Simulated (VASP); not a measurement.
# NbN (Fm-3m) in VASP: a series of runs, part 2 of 2

VASP 6.6.1. The steps go on from the part before.

**3. Single point, PBE, collinear spin**

Input file INCAR:

```
PREC = Accurate ; ENCUT = 600
EDIFF = 1E-6 ; ISMEAR = -1
SIGMA = 0.02 ; LREAL = False
LASPH = True ; NELM = 200
ALGO = Normal ; ISIF = 2
LWAVE = False ; LCHARG = False
ISPIN = 2 ; MAGMOM = 0.91 0
LORBIT = 11 ; NUPDOWN = 0.91
LMAXMIX = 4 ; GGA = PE
NBANDS = 20 ; GGA_COMPAT = False
```

Input file KPOINTS:

```
Automatic mesh
0
Gamma
  7 7 7
```

Input file POSCAR:

```
NbN
1.0
    0.0000000000      2.1910000000      2.1910000000
    2.1910000000      0.0000000000      2.1910000000
    2.1910000000      2.1910000000      0.0000000000
Nb N
1 1
Direct
    0.5000000000      0.5000000000      0.5000000000
    0.0000000000      0.0000000000      0.0000000000
```

Potentials or basis: VASP PAW PBE potentials, release 64 (Nb_sv, N).

The run is started by

```console
cat potpaw_PBE.64/Nb_sv/POTCAR potpaw_PBE.64/N/POTCAR > POTCAR
mpirun -np 1 vasp_std > vasp.out
```

OUTCAR:

```text
PREC = Accurate
   ENCUT = 600
   EDIFF = 1E-6
   ISMEAR = -1
   LREAL = False
   LASPH = True
   NELM = 200
   ISIF = 2
   ISPIN = 2
   LORBIT = 11
   NUPDOWN = 0.91
   GGA = PE

 ion  position               nearest neighbor table
   1  0.500  0.500  0.500-   2 2.19   2 2.19   2 2.19   2 2.19   2 2.19   2 2.19
   2  0.000  0.000  0.000-   1 2.19   1 2.19   1 2.19   1 2.19   1 2.19   1 2.19

  LATTYP: Found a face centered cubic cell.
 ALAT       =     4.3820000000

  Lattice vectors:

 A1 = (   0.0000000000,   2.1910000000,   2.1910000000)
 A2 = (   2.1910000000,   0.0000000000,   2.1910000000)
 A3 = (   2.1910000000,   2.1910000000,   0.0000000000)

Analysis of symmetry for initial positions (statically):
=====================================================================
 Subroutine PRICEL returns:
 Original cell was already a primitive cell.

 Routine SETGRP: Setting up the symmetry group for a
 face centered cubic supercell.

 Subroutine GETGRP returns: Found 48 space group operations
 (whereof 48 operations were pure point group operations)
 out of a pool of 48 trial point group operations.

The static configuration has the point symmetry O_h .

Analysis of symmetry for dynamics (positions and initial velocities):
=====================================================================
 Subroutine PRICEL returns:
 Original cell was already a primitive cell.

 Routine SETGRP: Setting up the symmetry group for a
 face centered cubic supercell.

 Subroutine GETGRP returns: Found 48 space group operations
 (whereof 48 operations were pure point group operations)
 out of a pool of 48 trial point group operations.

The dynamic configuration has the point symmetry O_h .

Analysis of structural, dynamic, and magnetic symmetry:
=====================================================================
 Subroutine PRICEL returns:
 Original cell was already a primitive cell.

 Routine SETGRP: Setting up the symmetry group for a
 face centered cubic supercell.

 Subroutine GETGRP returns: Found 48 space group operations
 (whereof 48 operations were pure point group operations)
 out of a pool of 48 trial point group operations.

The overall configuration has the point symmetry O_h .

 Subroutine INISYM returns: Found 48 space group operations
 (whereof 48 operations are pure point group operations),
 and found     1 'primitive' translations

----------------------------------------------------------------------------------------

                                     Primitive cell

  volume of cell :      21.0357

  direct lattice vectors                    reciprocal lattice vectors
     0.000000000  2.191000000  2.191000000    -0.228206298  0.228206298  0.228206298
     2.191000000  0.000000000  2.191000000     0.228206298 -0.228206298  0.228206298
     2.191000000  2.191000000  0.000000000     0.228206298  0.228206298 -0.228206298

  length of vectors
     3.098541915  3.098541915  3.098541915     0.395264904  0.395264904  0.395264904

  position of ions in fractional coordinates (direct lattice)
     0.500000000  0.500000000  0.500000000
     0.000000000  0.000000000  0.000000000

  ion indices of the primitive-cell ions
[... 60 lines left out ...]
 SYSTEM =  unknown system
   PREC   = accura    normal or accurate (medium, high low for compatibility)
   ISTART =      0    job   : 0-new  1-cont  2-samecut
   ICHARG =      2    charge: 1-file 2-atom 10-const
   ISPIN  =      2    spin polarized calculation?
   LNONCOLLINEAR =      F non collinear calculations
   LSORBIT =      F    spin-orbit coupling
   LASPH  =      T    aspherical Exc in radial PAW
   ENCUT  =  600.0 eV  44.10 Ry    6.64 a.u.   6.19  6.19  6.19*2*pi/ulx,y,z
   NELM   =    200;   NELMIN=  2; NELMDL= -5     # of ELM steps
   EDIFF  = 0.1E-05   stopping-criterion for ELM
   LREAL  =      F    real-space projection
   EDIFFG = 0.1E-04   stopping-criterion for IOM
   NSW    =      0    number of steps for IOM
   IBRION =     -1    ionic relax: 0-MD 1-quasi-New 2-CG
   NFREE  =      0    steps in history (QN), initial steepest desc. (CG)
   ISIF   =      2    stress and relaxation
   ISYM   =      2    0-nonsym 1-usesym 2-fastsym
   POTIM  = 0.5000    time-step for ionic-motion
   TEBEG  =    0.0;   TEEND  =   0.0 temperature during run
   PSTRESS=    0.0 pullay stress
   NELECT =      18.0000    total number of electrons
   NUPDOWN=       0.9100    fix difference up-down
   EMIN   =  10.00;   EMAX   =-10.00  energy-range for DOS
   EFERMI =   0.00;   METHOD = LEGACY
   ISMEAR =    -1;   SIGMA  =   0.02  broadening in eV -4-tet -1-fermi 0-gaus
   EFERMI_NEDOS =   21; number of points for ismear=-14 and -15
   IALGO  =     38    algorithm
   IMIX   =      4    mixing-type and parameters
     AMIX     =   0.40;   BMIX     =  1.00
     AMIX_MAG =   1.60;   BMIX_MAG =  1.00
  volume/ion in A,a.u.               =      10.52        70.98
  Fermi-wavevector in a.u.,A,eV,Ry     =   1.554223  2.937055 32.866351  2.415609
  Thomas-Fermi vector in A             =   2.658340
   LORBIT       =     11    0 simple, 1 ext, 2 COOP (PROOUT), +10 PAW based schemes
   GGA     = PE    functional components
   LHFCALC =     F    Hartree Fock is set to
   AEXX    =    0.0000 exact exchange contribution
   IVDW    =     0    specifies the selected vdW correction
   LEPSILON=     F    determine dielectric tensor
   LRPA    =     F    only Hartree local field effects (RPA)
 spin polarized calculation
  energy-cutoff  :      600.00
  volume of cell :       21.04
 maximum number of plane-waves:       725
 NGX is ok and might be reduce to    28

 number of electron      17.9999999 magnetization       0.9100000

 Free energy of the ion-electron system (eV)
  ---------------------------------------------------
  ext. energy  EPLUGINS =         0.00000000
  ---------------------------------------------------
  free energy    TOTEN  =       -20.20034638 eV

  energy without entropy =      -20.19814791  energy(sigma->0) =      -20.19924715

 E-fermi :  13.3194     XC(G=0): -13.4034

 val. band max:       14.6516978793   @ k =  -0.2857   0.2857   0.0000
 cond. band min:      13.4802185667   @ k =   0.4286   0.1429   0.0000
 fundamental gap:     -1.1714793126
 Fermi energy:        14.6610231448

 spin component 1

 k-point     1 :       0.0000    0.0000    0.0000
  band No.  band energies     occupation
      1     -42.3695      1.00000
      2     -18.0520      1.00000
      3     -18.0520      1.00000
      4     -18.0520      1.00000
      5      -3.6803      1.00000
      6      10.6469      1.00000
[... 436 lines left out ...]
      6       6.9694      1.00000
[... 12 lines left out ...]
     19      33.6470      0.00000
     20      38.0049      0.00000
 Fermi energy:        13.3194021691

 spin component 2

 k-point     1 :       0.0000    0.0000    0.0000
  band No.  band energies     occupation
      1     -41.9402      1.00000
      2     -17.5679      1.00000
      3     -17.5679      1.00000
      4     -17.5679      1.00000
      5      -3.4518      1.00000
      6      10.8331      1.00000
[... 449 lines left out ...]
     19      34.1052      0.00000
     20      38.4028      0.00000

------------------------ aborting loop because EDIFF is reached ----------------------------------------

  FORCE on cell =-STRESS in cart. coord.  units (eV):
  Direction    XX          YY          ZZ          XY          YZ          ZX
  --------------------------------------------------------------------------------------
  -------------------------------------------------------------------------------------
  Total        1.7311767      1.7311767      1.7311767      0.0000000      0.0000000      0.0000000
  in kB      131.8544697    131.8544697    131.8544697      0.0000000      0.0000000      0.0000000
  external PRESSURE =     131.8544697 kB  Pullay stress =       0.0000000 kB

 VOLUME and BASIS-vectors are now :
 -----------------------------------------------------------------------------
  energy-cutoff  :      600.00
  volume of cell :       21.04
      direct lattice vectors                 reciprocal lattice vectors
     0.000000000  2.191000000  2.191000000    -0.228206298  0.228206298  0.228206298
     2.191000000  0.000000000  2.191000000     0.228206298 -0.228206298  0.228206298
     2.191000000  2.191000000  0.000000000     0.228206298  0.228206298 -0.228206298

 POSITION                                       TOTAL-FORCE (eV/Angst)
 -----------------------------------------------------------------------------------
      2.19100      2.19100      2.19100         0.000000     -0.000000      0.000000
      0.00000      0.00000      0.00000        -0.000000      0.000000     -0.000000
 -----------------------------------------------------------------------------------
    total drift:                                0.000000      0.000000      0.000000

  FREE ENERGIE OF THE ION-ELECTRON SYSTEM (eV)
  ---------------------------------------------------
  free  energy   TOTEN  =       -20.2003463798 eV

  energy  without entropy=      -20.1981479113  energy(sigma->0) =      -20.19924715

 total charge

# of ion       s       p       d       tot
------------------------------------------
    1        2.150   6.060   2.480  10.690
    2        1.239   2.511   0.000   3.751
--------------------------------------------------
tot          3.389   8.571   2.480  14.440

 magnetization (x)

# of ion       s       p       d       tot
------------------------------------------
    1        0.006   0.004   0.611   0.622
    2        0.003   0.078   0.000   0.081
--------------------------------------------------
tot          0.009   0.082   0.611   0.703
```

OSZICAR:

```text
N       E                     dE             d eps       ncg     rms          rms(c)
DAV:   1     0.177456059422E+03    0.17746E+03   -0.10155E+04  1608   0.104E+03
DAV:   2    -0.133678375064E+02   -0.19082E+03   -0.18066E+03  1628   0.367E+02
DAV:   3    -0.233314580943E+02   -0.99636E+01   -0.97664E+01  2936   0.760E+01
DAV:   4    -0.234585161004E+02   -0.12706E+00   -0.12676E+00  2056   0.721E+00
DAV:   5    -0.234613945491E+02   -0.28784E-02   -0.28782E-02  2204   0.105E+00    0.130E+01
DAV:   6    -0.203313599204E+02    0.31300E+01   -0.60352E+00  2476   0.253E+01    0.476E+00
DAV:   7    -0.202162729495E+02    0.11509E+00   -0.60617E-01  2024   0.715E+00    0.292E+00
DAV:   8    -0.202017440369E+02    0.14529E-01   -0.11746E-01  2344   0.301E+00    0.134E+00
DAV:   9    -0.202005564770E+02    0.11876E-02   -0.14124E-02  1996   0.113E+00    0.410E-01
DAV:  10    -0.202002225758E+02    0.33390E-03   -0.17439E-03  2244   0.358E-01    0.197E-01
DAV:  11    -0.202003287425E+02   -0.10617E-03   -0.39648E-04  1880   0.189E-01    0.386E-02
DAV:  12    -0.202003477053E+02   -0.18963E-04   -0.54781E-05  2520   0.692E-02    0.278E-02
DAV:  13    -0.202003464200E+02    0.12853E-05   -0.26065E-06  1904   0.137E-02    0.871E-03
DAV:  14    -0.202003463798E+02    0.40229E-07   -0.31025E-07  1128   0.531E-03
   1 F= -.20200346E+02 E0= -.20199247E+02  d E =-.219847E-02  mag=     0.9100
```

stdout:

```text
POSCAR found type information on POSCAR NbN
 POSCAR found :  2 types and       2 ions
 scaLAPACK will be used
 LDA part: xc-table for (Slater+PW92), standard interpolation
 POSCAR, INCAR and KPOINTS ok, starting setup
 FFT: planning ... GRIDC
 FFT: planning ... GRID_SOFT
 FFT: planning ... GRID
 WAVECAR not read
 entering main loop
```

Run time: 18 s. Hardware: 1 thread of Intel Xeon Platinum 8488C (Sapphire Rapids), shared host; peak memory 0.18 GiB.

What came out:

```
Free energy                                           : -20.2003 eV
Pressure                                              : 13.2 GPa
Net moment                                            : 0.91 μB per cell
Site moments                                          : Nb +0.62; N +0.08 μB
Valence electrons inside the program's atomic spheres : Nb 10.69; N 3.75
```

Caveat: the cell stands under pressure; the total moment is fixed, so each spin has its own Fermi level and the state may be an excited one.

**4. Single point, PBE, collinear spin**

Input file INCAR:

```
SYSTEM = NbN
PREC     = Accurate       ! precision mode
ENCUT    = 600            ! plane-wave cutoff, eV
EDIFF    = 1E-6           ! SCF threshold, eV
ISMEAR   = -1             ! smearing method
SIGMA    = 0.02           ! smearing width, eV
LREAL    = .False.        ! projectors in reciprocal space
LASPH    = .True.         ! aspherical terms in the spheres
NELM     = 200            ! most SCF steps
ALGO     = Normal         ! electronic algorithm
ISIF     = 2              ! what is computed and relaxed
LWAVE    = .False.        ! write WAVECAR
LCHARG   = .True.         ! write CHGCAR
ISPIN    = 2              ! spin polarisation
MAGMOM   = 0.1 0          ! initial moments
LORBIT   = 11             ! projections on sites
LMAXMIX  = 4              ! l up to which the mixer works
GGA      = PE             ! functional
LELF     = .True.         ! ELF
LVHAR    = .True.       
NBANDS   = 20             ! bands
GGA_COMPAT= .False.
```

Input file KPOINTS:

```
regular mesh
0
Gamma
  7 7 7
  0 0 0
```

POSCAR is that of step 3.

The run is started by

```console
cat potpaw_PBE.64/Nb_sv/POTCAR potpaw_PBE.64/N/POTCAR > POTCAR
mpirun -np 1 vasp_std > vasp.out
```

Run time: 24 s. Hardware: 1 thread of Intel Xeon Platinum 8488C (Sapphire Rapids), shared host; peak memory 0.18 GiB.

The run converged. Its results:

```yaml
Free_energy: -20.5357 eV
Pressure: 7.9 GPa
Band_gap_on_the_k_mesh: zero (filled and empty bands overlap)
Net_moment: 0.00 μB per cell
Valence_electrons_inside_the_program's_atomic_spheres: Nb 10.66; N 3.75
```

Levels at points of the mesh, in eV from the Fermi level:
Spin up:
| k point | band 7 | band 8 | band 9 | band 10 | band 11 | band 12 |
| --- | --- | --- | --- | --- | --- | --- |
| (0.00, 0.00, 0.00) | -3.28 | -3.28 | -1.96 | -1.96 | -1.96 | -0.07 |
Spin down:
| k point | band 7 | band 8 | band 9 | band 10 | band 11 | band 12 |
| --- | --- | --- | --- | --- | --- | --- |
| (0.00, 0.00, 0.00) | -3.28 | -3.28 | -1.95 | -1.95 | -1.95 | -0.07 |

Caveat: the cell stands under pressure.

**5. Overview**

| fixed moment (μB) | pressure (GPa) | moment (μB) |
| --- | --- | --- |
| 0.65 | 10.7 | 0.65 |
| 0.91 | 13.2 | 0.91 |
| - | 7.9 | 0.00 |

Alike in all rows: task single point; level PBE; potentials or basis VASP PAW PBE potentials, release 64 (Nb_sv, N); spin collinear; cell as given; k mesh 7 × 7 × 7; cutoff (eV) 600; smearing fermi-dirac 0.02 eV.

Caveats: the cell stands under pressure; the total moment is fixed, so each spin has its own Fermi level and the state may be an excited one (at least some runs).

Total energies depend on the potentials used, so only differences within one code and one set of settings carry meaning.

The gap in the log of VASP goes by the Fermi energy; the results here count the filled bands.